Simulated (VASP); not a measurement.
Here is a VASP 6.6.1 calculation.

File INCAR:

```
  ALGO = Normal
  DIPOL = 0.5 0.5 0.340
  EDIFF = 1E-6
  ENCUT = 400
  GGA = PS
  GGA_COMPAT = F
  IDIPOL = 3
  ISIF = 2
  ISMEAR = 0
  IVDW = 13
  LASPH = T
  LCHARG = F
  LDIPOL = T
  LREAL = F
  LWAVE = F
  NBANDS = 27
  NELM = 120
  NELMDL = -8
  PREC = Accurate
  SIGMA = 0.04
```

File KPOINTS:

```
k-points
0
Gamma
  12 12 1
```

File POSCAR:

```
InSe
1.0
    3.9932207331      0.0000000000      0.0000000000
   -1.9966103666      3.4582305978      0.0000000000
    0.0000000000      0.0000000000     30.3100000000
Se In
2 2
Direct
    0.6666666667      0.3333333333      0.2526116870
    0.6666666667      0.3333333333      0.4280184765
    0.3333333333      0.6666666667      0.2947965074
    0.3333333333      0.6666666667      0.3859030333
```

Potentials or basis: VASP PAW PBE potentials, release 64 (Se, In_d).

Launch:

```console
$ cat potpaw_PBE.64/Se/POTCAR potpaw_PBE.64/In_d/POTCAR > POTCAR
$ mpirun -np 1 vasp_std > vasp.out
```

Q: What does it give for the band gap on the k mesh?

A: 1.64 eV (least direct gap 1.72 eV).

Q: Predict the dispersion energy per atom.

A: -0.134 eV.

Forces in eV/Å, atoms in the order of the input:
```
Se   0.000  0.000 -0.021
Se   0.000  0.000  0.036
In   0.000  0.000  0.019
In   0.000  0.000 -0.034
```

Caveat: the PAW data sets were made with another functional, which shifts forces and pressure a little; spin-orbit coupling is left out, which moves the levels of the heavy elements.

Cost: the PBEsol+D4 single point behind this (4 atoms in its input) took 4.1 min of wall time on one MPI rank of AMD EPYC 7R43 (Zen 3). The host was shared with other jobs, which can slow a run.
